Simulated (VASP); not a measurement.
# Sr2Li3Mo (P6/mmm) in VASP: notebook

Runs on Sr2Li3Mo. Level: PBE. Tasks: single point, relaxation of cell and atoms.

All numbers are computed with VASP 6.6.1; they aren't measurements. Logs are shortened: lines on timing, memory, paths and dates and some standing lists are left out, and cuts for length are marked.

## Step 1: The cell of the first run

Symmetry: P6/mmm, No. 191, hexagonal system. Conventional cell: a = 5.814 Å, b = 5.814 Å, c = 5.849 Å, α = 90.00°, β = 90.00°, γ = 120.00°. Within 3.8 Å of Li (site symmetry mmm) lie 4 Li at 2.91 Å and 4 Sr at 3.37 Å. Sr (site symmetry -6m2) has 3 Mo at 3.36 Å and 3 Sr at 3.36 Å and 6 Li at 3.37 Å within 4.4 Å. Within 4.4 Å of Mo (site symmetry 6/mmm) lie 6 Sr at 3.36 Å and 12 Li at 4.12 Å.

The cell was generated, and may not be a known phase.

## Step 2: Single point, PBE

INCAR reads:

```
SYSTEM = Sr2Li3Mo
PREC     = Accurate       ! precision mode
ENCUT    = 520            ! plane-wave cutoff, eV
EDIFF    = 1E-7           ! SCF threshold, eV
ISMEAR   = 0              ! smearing method
SIGMA    = 0.1            ! smearing width, eV
LREAL    = .False.        ! projectors in reciprocal space
LASPH    = .True.         ! aspherical terms in the spheres
NELM     = 60             ! most SCF steps
ALGO     = Normal         ! electronic algorithm
ISIF     = 2              ! what is computed and relaxed
LWAVE    = .False.        ! write WAVECAR
LCHARG   = .False.        ! write CHGCAR
GGA      = PE             ! functional
NBANDS   = 30             ! bands
```

KPOINTS reads:

```
regular mesh
0
Gamma
  6 6 4
  0 0 0
```

POSCAR reads:

```
Sr2Li3Mo
1.0
    5.8138308841      0.0000000031      0.0000000000
   -2.9069154447      5.0349252374      0.0000000000
    0.0000000000      0.0000000000      5.8492919164
Li Sr Mo
3 2 1
Direct
    0.5000000000      0.0000000000      0.5000000000
    0.0000000000      0.5000000000      0.5000000000
    0.5000000000      0.5000000000      0.5000000000
    0.3333333333      0.6666666667      0.0000000000
    0.6666666667      0.3333333333      0.0000000000
    0.0000000000      0.0000000000      0.0000000000
```

Potentials or basis: VASP PAW PBE potentials, release 64 (Li_sv, Sr_sv, Mo_sv).

Run with:

```sh
cat potpaw_PBE.64/Li_sv/POTCAR potpaw_PBE.64/Sr_sv/POTCAR potpaw_PBE.64/Mo_sv/POTCAR > POTCAR
mpirun -np 1 vasp_std > vasp.out
```

OUTCAR:

```text
SYSTEM = Sr2Li3Mo
   PREC = Accurate
   ENCUT = 520
   EDIFF = 1E-7
   ISMEAR = 0
   LREAL = .False.
   LASPH = .True.
   NELM = 60
   ISIF = 2
   GGA = PE

 ion  position               nearest neighbor table
   1  0.500  0.000  0.500-   4 3.37   5 3.37   4 3.37   5 3.37
   2  0.000  0.500  0.500-   4 3.37   5 3.37   4 3.37   5 3.37
   3  0.500  0.500  0.500-   4 3.37   5 3.37   4 3.37   5 3.37
   4  0.333  0.667  0.000-   6 3.36   5 3.36   5 3.36   6 3.36   6 3.36   5 3.36   1 3.37   1 3.37
                             2 3.37   2 3.37   3 3.37   3 3.37
   5  0.667  0.333  0.000-   6 3.36   4 3.36   4 3.36   6 3.36   6 3.36   4 3.36   1 3.37   1 3.37
                             2 3.37   2 3.37   3 3.37   3 3.37
   6  0.000  0.000  0.000-   4 3.36   5 3.36   4 3.36   5 3.36   5 3.36   4 3.36

  LATTYP: Found a hexagonal cell.
 ALAT       =     5.8138308841
 C/A-ratio  =     1.0060994262

  Lattice vectors:

 A1 = (   5.8138308841,   0.0000000031,   0.0000000000)
 A2 = (  -2.9069154447,   5.0349252374,   0.0000000000)
 A3 = (   0.0000000000,   0.0000000000,   5.8492919164)

Analysis of symmetry for initial positions (statically):
=====================================================================
 Subroutine PRICEL returns:
 Original cell was already a primitive cell.

 Routine SETGRP: Setting up the symmetry group for a
 hexagonal supercell.

 Subroutine GETGRP returns: Found 24 space group operations
 (whereof 24 operations were pure point group operations)
 out of a pool of 24 trial point group operations.

The static configuration has the point symmetry D_6h.

Analysis of symmetry for dynamics (positions and initial velocities):
=====================================================================
 Subroutine PRICEL returns:
 Original cell was already a primitive cell.

 Routine SETGRP: Setting up the symmetry group for a
 hexagonal supercell.

 Subroutine GETGRP returns: Found 24 space group operations
 (whereof 24 operations were pure point group operations)
 out of a pool of 24 trial point group operations.

The dynamic configuration has the point symmetry D_6h.

 Subroutine INISYM returns: Found 24 space group operations
 (whereof 24 operations are pure point group operations),
 and found     1 'primitive' translations

----------------------------------------------------------------------------------------

                                     Primitive cell

  volume of cell :     171.2217

  direct lattice vectors                    reciprocal lattice vectors
     5.813830884  0.000000003  0.000000000     0.172003627  0.099306341  0.000000000
    -2.906915445  5.034925237  0.000000000    -0.000000000  0.198612681  0.000000000
     0.000000000  0.000000000  5.849291916     0.000000000  0.000000000  0.170960864

  length of vectors
     5.813830884  5.813830884  5.849291916     0.198612681  0.198612681  0.170960864

  position of ions in fractional coordinates (direct lattice)
     0.500000000  0.000000000  0.500000000
     0.000000000  0.500000000  0.500000000
     0.500000000  0.500000000  0.500000000
     0.333333333  0.666666667  0.000000000
     0.666666667  0.333333333  0.000000000
     0.000000000  0.000000000  0.000000000

  ion indices of the primitive-cell ions
   primitive index   ion index
                 1           1
                 2           2
                 3           3
                 4           4
                 5           5
                 6           6

----------------------------------------------------------------------------------------

 KPOINTS: regular mesh

Automatic generation of k-mesh.
 Grid dimensions read from file:
 generate k-points for:    6    6    4

 Generating k-lattice:

  Cartesian coordinates                     Fractional coordinates (reciprocal lattice)
     0.028667271  0.016551057  0.000000000     0.166666667  0.000000000  0.000000000
    -0.000000000  0.033102113  0.000000000     0.000000000  0.166666667  0.000000000
     0.000000000  0.000000000  0.042740216     0.000000000  0.000000000  0.250000000

  Length of vectors
     0.033102113  0.033102113  0.042740216

  Shift w.r.t. Gamma in fractional coordinates (k-lattice)
     0.000000000  0.000000000  0.000000000

 Subroutine IBZKPT returns following result:
 ===========================================

 Found     21 irreducible k-points:

 Following reciprocal coordinates:
            Coordinates               Weight
  0.000000  0.000000  0.000000      1.000000
  0.166667  0.000000  0.000000      6.000000
  0.333333  0.000000  0.000000      6.000000
  0.500000  0.000000  0.000000      3.000000
  0.166667  0.166667  0.000000      6.000000
  0.333333  0.166667  0.000000     12.000000
[... 13 lines left out ...]
  0.333333  0.166667  0.500000     12.000000
  0.333333  0.333333  0.500000      2.000000
   k-points           NKPTS =     21   k-points in BZ     NKDIM =     21   number of bands    NBANDS=     30
   number of dos      NEDOS =    301   number of ions     NIONS =      6
   total plane-waves  NPLWV = 110592
   dimension x,y,z NGX =    48 NGY =   48 NGZ =   48
   dimension x,y,z NGXF=    96 NGYF=   96 NGZF=   96
   ions per type =               3   2   1
   NGX,Y,Z   is equivalent  to a cutoff of  13.73, 13.73, 13.64 a.u.
   NGXF,Y,Z  is equivalent  to a cutoff of  27.45, 27.45, 27.28 a.u.
 SYSTEM =  Sr2Li3Mo
   PREC   = accura    normal or accurate (medium, high low for compatibility)
   ISTART =      0    job   : 0-new  1-cont  2-samecut
   ICHARG =      2    charge: 1-file 2-atom 10-const
   ISPIN  =      1    spin polarized calculation?
   LNONCOLLINEAR =      F non collinear calculations
   LSORBIT =      F    spin-orbit coupling
   LASPH  =      T    aspherical Exc in radial PAW
   ENCUT  =  520.0 eV  38.22 Ry    6.18 a.u.  10.81 10.81 10.88*2*pi/ulx,y,z
   NELM   =     60;   NELMIN=  2; NELMDL= -5     # of ELM steps
   EDIFF  = 0.1E-06   stopping-criterion for ELM
   LREAL  =      F    real-space projection
   EDIFFG = 0.1E-05   stopping-criterion for IOM
   NSW    =      0    number of steps for IOM
   IBRION =     -1    ionic relax: 0-MD 1-quasi-New 2-CG
   NFREE  =      0    steps in history (QN), initial steepest desc. (CG)
   ISIF   =      2    stress and relaxation
   ISYM   =      2    0-nonsym 1-usesym 2-fastsym
   POTIM  = 0.5000    time-step for ionic-motion
   TEBEG  =    0.0;   TEEND  =   0.0 temperature during run
   PSTRESS=    0.0 pullay stress
   NELECT =      43.0000    total number of electrons
   NUPDOWN=      -1.0000    fix difference up-down
   EMIN   =  10.00;   EMAX   =-10.00  energy-range for DOS
   EFERMI =   0.00;   METHOD = LEGACY
   ISMEAR =     0;   SIGMA  =   0.10  broadening in eV -4-tet -1-fermi 0-gaus
   EFERMI_NEDOS =   21; number of points for ismear=-14 and -15
   IALGO  =     38    algorithm
   IMIX   =      4    mixing-type and parameters
     AMIX     =   0.40;   BMIX     =  1.00
     AMIX_MAG =   1.60;   BMIX_MAG =  1.00
  volume/ion in A,a.u.               =      28.54       192.58
  Fermi-wavevector in a.u.,A,eV,Ry     =   1.032868  1.951837 14.514912  1.066816
  Thomas-Fermi vector in A             =   2.167087
   LORBIT       =      0    0 simple, 1 ext, 2 COOP (PROOUT), +10 PAW based schemes
   GGA     = PE    functional components
   LHFCALC =     F    Hartree Fock is set to
   AEXX    =    0.0000 exact exchange contribution
   IVDW    =     0    specifies the selected vdW correction
   LEPSILON=     F    determine dielectric tensor
   LRPA    =     F    only Hartree local field effects (RPA)
 non-spin polarized calculation
 Gauss-broadening in eV      SIGMA  =   0.10
  energy-cutoff  :      520.00
  volume of cell :      171.22
 maximum number of plane-waves:      4656
 NGX is ok and might be reduce to    48

 number of electron      42.9999986 magnetization

 Free energy of the ion-electron system (eV)
  ---------------------------------------------------
  ext. energy  EPLUGINS =         0.00000000
  ---------------------------------------------------
  free energy    TOTEN  =       -14.22586996 eV

  energy without entropy =      -14.18325032  energy(sigma->0) =      -14.20456014

 E-fermi :   1.9546     XC(G=0):  -8.0856

 val. band max:        1.9540620005   @ k =   0.3333   0.3333   0.2500
 cond. band min:       1.9548651956   @ k =   0.1667   0.0000   0.0000
 fundamental gap:      0.0008031951
 Fermi energy:         1.9546194032

 k-point     1 :       0.0000    0.0000    0.0000
  band No.  band energies     occupation
      1     -58.3786      2.00000
      2     -44.7896      2.00000
      3     -44.7737      2.00000
      4     -44.7737      2.00000
      5     -33.4193      2.00000
      6     -33.2807      2.00000
[... 22 lines left out ...]
     29       4.8562      0.00000
     30       4.8562      0.00000

 k-point     2 :       0.1667    0.0000    0.0000
  band No.  band energies     occupation
      1     -58.3786      2.00000
      2     -44.7887      2.00000
      3     -44.7746      2.00000
      4     -44.7737      2.00000
      5     -33.4124      2.00000
      6     -33.2890      2.00000
[... 22 lines left out ...]
     29       4.6251      0.00000
     30       4.8778      0.00000

 k-point     3 :       0.3333    0.0000    0.0000
  band No.  band energies     occupation
      1     -58.3786      2.00000
      2     -44.7863      2.00000
      3     -44.7770      2.00000
      4     -44.7737      2.00000
      5     -33.3939      2.00000
      6     -33.3106      2.00000
[... 22 lines left out ...]
     29       4.2473      0.00000
     30       5.0601      0.00000

 k-point     4 :       0.5000    0.0000    0.0000
  band No.  band energies     occupation
      1     -58.3786      2.00000
      2     -44.7843      2.00000
      3     -44.7790      2.00000
      4     -44.7737      2.00000
      5     -33.3787      2.00000
      6     -33.3274      2.00000
[... 517 lines left out ...]
     29       4.3714      0.00000
     30       4.4995      0.00000

 k-point    20 :       0.3333    0.1667    0.5000
  band No.  band energies     occupation
      1     -58.3786      2.00000
      2     -44.7843      2.00000
      3     -44.7790      2.00000
      4     -44.7737      2.00000
      5     -33.3778      2.00000
      6     -33.3284      2.00000
[... 22 lines left out ...]
     29       4.4958      0.00000
     30       4.8609      0.00000

 k-point    21 :       0.3333    0.3333    0.5000
  band No.  band energies     occupation
      1     -58.3786      2.00000
      2     -44.7817      2.00000
      3     -44.7817      2.00000
      4     -44.7737      2.00000
      5     -33.3536      2.00000
      6     -33.3536      2.00000
[... 22 lines left out ...]
     29       4.9860      0.00000
     30       5.0763      0.00000

------------------------ aborting loop because EDIFF is reached ----------------------------------------

  FORCE on cell =-STRESS in cart. coord.  units (eV):
  Direction    XX          YY          ZZ          XY          YZ          ZX
  --------------------------------------------------------------------------------------
  -------------------------------------------------------------------------------------
  Total        0.0906378      0.0906378      0.4023968      0.0000000      0.0000000     -0.0000000
  in kB        0.8481275      0.8481275      3.7653594      0.0000000      0.0000000     -0.0000000
  external PRESSURE =       1.8205381 kB  Pullay stress =       0.0000000 kB

 VOLUME and BASIS-vectors are now :
 -----------------------------------------------------------------------------
  energy-cutoff  :      520.00
  volume of cell :      171.22
      direct lattice vectors                 reciprocal lattice vectors
     5.813830884  0.000000003  0.000000000     0.172003627  0.099306341  0.000000000
    -2.906915445  5.034925237  0.000000000    -0.000000000  0.198612681  0.000000000
     0.000000000  0.000000000  5.849291916     0.000000000  0.000000000  0.170960864

 POSITION                                       TOTAL-FORCE (eV/Angst)
 -----------------------------------------------------------------------------------
      2.90692      0.00000      2.92465         0.000000      0.000000      0.000000
     -1.45346      2.51746      2.92465         0.000000      0.000000      0.000000
      1.45346      2.51746      2.92465         0.000000      0.000000      0.000000
     -0.00000      3.35662      0.00000        -0.000000      0.000000      0.000000
      2.90692      1.67831      0.00000         0.000000     -0.000000      0.000000
      0.00000      0.00000      0.00000         0.000000      0.000000      0.000000
 -----------------------------------------------------------------------------------
    total drift:                               -0.000000      0.000000      0.000000

  FREE ENERGIE OF THE ION-ELECTRON SYSTEM (eV)
  ---------------------------------------------------
  free  energy   TOTEN  =       -14.2258699605 eV

  energy  without entropy=      -14.1832503238  energy(sigma->0) =      -14.20456014
```

Run time: 2.5 min. Hardware: 1 thread of Intel Xeon 8481C, shared host; peak memory 0.38 GiB.

Results:

| Item | Value |
| --- | --- |
| Free energy | -14.2259 eV |
| Band gap on the k mesh | zero (an odd number of electrons rules out a gap without spin polarisation) |

Levels at points of the mesh, in eV from the Fermi level:
```tsv
k point	band 19	band 20	band 21	band 22	band 23	band 24	band 25	band 26
(0.00, 0.00, 0.00)	-0.02	-0.01	0.08	0.08	0.49	0.83	0.83	0.89
(0.50, 0.00, 0.00)	-0.41	-0.36	-0.13	-0.12	0.21	0.59	1.13	1.17
(0.00, 0.00, 0.50)	-0.30	0.02	0.10	0.10	0.84	1.43	1.43	1.46
(0.50, 0.00, 0.50)	-0.95	-0.93	-0.72	-0.10	0.33	0.85	0.94	1.85
```

Caveat: the cutoff is under 1.25 times the usual one of these potentials, so pressure, stress and relaxed cells hold a basis-set (Pulay) error.

## Step 3: Single point, PBE, collinear spin

INCAR reads:

```
  PREC = Accurate
  ENCUT = 520
  EDIFF = 1E-6
  ISMEAR = 0
  SIGMA = 0.1
  LREAL = False
  LASPH = True
  NELM = 150
  ALGO = Normal
  ISIF = 2
  LWAVE = False
  LCHARG = False
  ISPIN = 2
  MAGMOM = 0 0 0 0 0 1
  LORBIT = 11
  LMAXMIX = 4
  GGA = PE
  NBANDS = 34
```

KPOINTS reads:

```
Automatic mesh
0
Gamma
  3 3 4
```

Changes to POSCAR since step 2:

```diff
@@ -2,4 +2,4 @@
 1.0
-    5.8138308841      0.0000000031      0.0000000000
-   -2.9069154447      5.0349252374      0.0000000000
+    5.8138308841      0.0000000000      0.0000000000
+   -2.9069154420      5.0349252389      0.0000000000
     0.0000000000      0.0000000000      5.8492919164
```

Potentials or basis: VASP PAW PBE potentials, release 64 (Li_sv, Sr_sv, Mo_sv).

Run with:

```sh
cat potpaw_PBE.64/Li_sv/POTCAR potpaw_PBE.64/Sr_sv/POTCAR potpaw_PBE.64/Mo_sv/POTCAR > POTCAR
mpirun -np 1 vasp_std > vasp.out
```

Wall time 5.6 min (1 thread of Intel Xeon 8481C, shared host); peak memory 0.45 GiB.

Results (log left out):

| Quantity | Value |
| --- | --- |
| Free energy | -14.6981 eV |
| Band gap on the k mesh | zero (filled and empty bands overlap) |
| Net moment | 3.03 μB per cell |
| Site moments | Li -0.01; Sr -0.03; Mo +2.70 μB |
| Valence electrons inside the program's atomic spheres | Li 2.08; Sr 8.07; Mo 12.18 |

Levels at points of the mesh, in eV from the Fermi level:
Spin up:
```
           k point  band 19  band 20  band 21  band 22  band 23  band 24  band 25  band 26  band 27  band 28
(0.00, 0.00, 0.00)    -1.07    -0.98    -0.98    -0.01     0.22     0.28     0.44     0.44     1.45     1.45
(0.00, 0.00, 0.50)    -1.15    -1.06    -1.06    -0.96     0.88     0.92     0.92     1.32     1.32     1.40
```
Spin down:
| k point | band 17 | band 18 | band 19 | band 20 | band 21 | band 22 | band 23 | band 24 |
| --- | --- | --- | --- | --- | --- | --- | --- | --- |
| (0.00, 0.00, 0.00) | -0.77 | -0.22 | 0.36 | 0.54 | 0.54 | 0.68 | 0.68 | 0.70 |
| (0.00, 0.00, 0.50) | -1.99 | 0.19 | 0.19 | 0.56 | 0.56 | 0.57 | 0.63 | 1.17 |

Caveat: the k points lie up to 0.42 Å⁻¹ apart, too coarse for converged energies and pressures of a metal; the cutoff is under 1.25 times the usual one of these potentials, so pressure, stress and relaxed cells hold a basis-set (Pulay) error.

[end of part 1 of 2]

The gap in the log of VASP goes by the Fermi energy; the results here count the filled bands.